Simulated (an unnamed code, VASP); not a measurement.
# Two plane-wave programs on TiSiTe3

File INCAR:

```
SYSTEM = TiSiTe3
PREC = Accurate
ENCUT = 600
EDIFF = 1E-6
ISMEAR = 0
SIGMA = 0.1
LREAL = .False.
LASPH = .True.
NELM = 100
ALGO = Normal
ISIF = 3
LWAVE = .False.
LCHARG = .False.
GGA = PE
IBRION = 2
NSW = 90
EDIFFG = -0.04
```

The input KPOINTS:

```
Automatic mesh
0
Gamma
  6 6 4
  0 0 0
```

Contents of POSCAR:

```
TiSiTe3
1.0
    4.8806531500      0.0000000000      0.0000000000
   -2.4403265800      4.2267696200      0.0000000000
    0.0000000000      0.0000000000      5.8577666800
Ti Si Te
1 1 3
Direct
    0.3333333300      0.6666666700      0.0000000000
    0.0000000000      0.0000000000      0.5000000000
    0.6666666700      0.3333333300      0.2489190000
    0.6666666700      0.3333333300      0.7510810000
    0.0000000000      0.0000000000      0.0000000000
```

Input for the unnamed code:

```yaml
crystal:
  lattice:
    - [4.88065315, 0.0, 0.0]
    - [-2.44032658, 4.22676962, 0.0]
    - [0.0, 0.0, 5.85776668]
  atoms:
    - { symbol: Ti, position: [0.33333333, 0.66666667, 0.0] }
    - { symbol: Si, position: [0.0, 0.0, 0.5] }
    - { symbol: Te, position: [0.66666667, 0.33333333, 0.248919] }
    - { symbol: Te, position: [0.66666667, 0.33333333, 0.751081] }
    - { symbol: Te, position: [0.0, 0.0, 0.0] }
basis:
  ecutwfc: 420
kpoints:
  mp_grid: { grid: [6, 6, 4] }
hamiltonian:
  xc: pbe
scf:
  occupations: { method: gaussian, width: 0.1 }
  lower_state_search: "off"
output:
  forces: true
  stress: true
  eigenvalues: true
relax:
  adjacent_minimum: "off"
  f_tol: 0.04
  max_steps: 70
  cell: { stress_tol: 0.4 }
```

Change from the starting cell: species swapped into the GaFe3As type (P-6m2, No. 187).

Alike in both runs: task relaxation of cell and atoms; functional PBE; k mesh 6 × 6 × 4; occupations gaussian, width 0.1 eV; no spin polarisation.

|  | VASP | unnamed code |
| --- | --- | --- |
| version | VASP 6.6.1 | unnamed code |
| potentials or method | VASP PAW PBE potentials, release 64 (Ti_sv, Si, Te), cutoff 600 eV | scalar-relativistic, plane waves, PAW |
| valence electrons in the cell | 34 | 64 |

The unnamed code gave:

```
gap on the k mesh at the Fermi level, each at its own relaxed structure (eV) : none
relaxed volume (Å³/atom)                                                     : 28.42
relaxed cell length with the largest relative difference (Å)                 : 8.083
```

Q: Estimate VASP's values.

A: gap on the k mesh at the Fermi level, each at its own relaxed structure (eV): none; relaxed volume (Å³/atom): 28.33; relaxed cell length with the largest relative difference (Å): 8.049.

A gap of «none» marks a metal or a gap that the smearing closes. VASP's potentials hold 34 valence electrons a cell and the unnamed code's 64, so a difference there can come from the potentials and not from the codes.

Neither program's run includes spin-orbit coupling. Noted on VASP's run: the volume moved by over 15 %.

How long it took:

- unnamed code: 291 s of wall time on 1 thread of an Intel Xeon at 2.5 GHz (Skylake/Cascade Lake), started by `dft run input.yaml --threads 1 --pin off --max-ram 2560MiB --backend cpu --events-out ev --progress --plain --runs-dir out`.

Each time is that of a single run on a shared host, so it is rough. The unnamed code's time covers its whole relaxation, of 15 steps. The unnamed code was a development build.
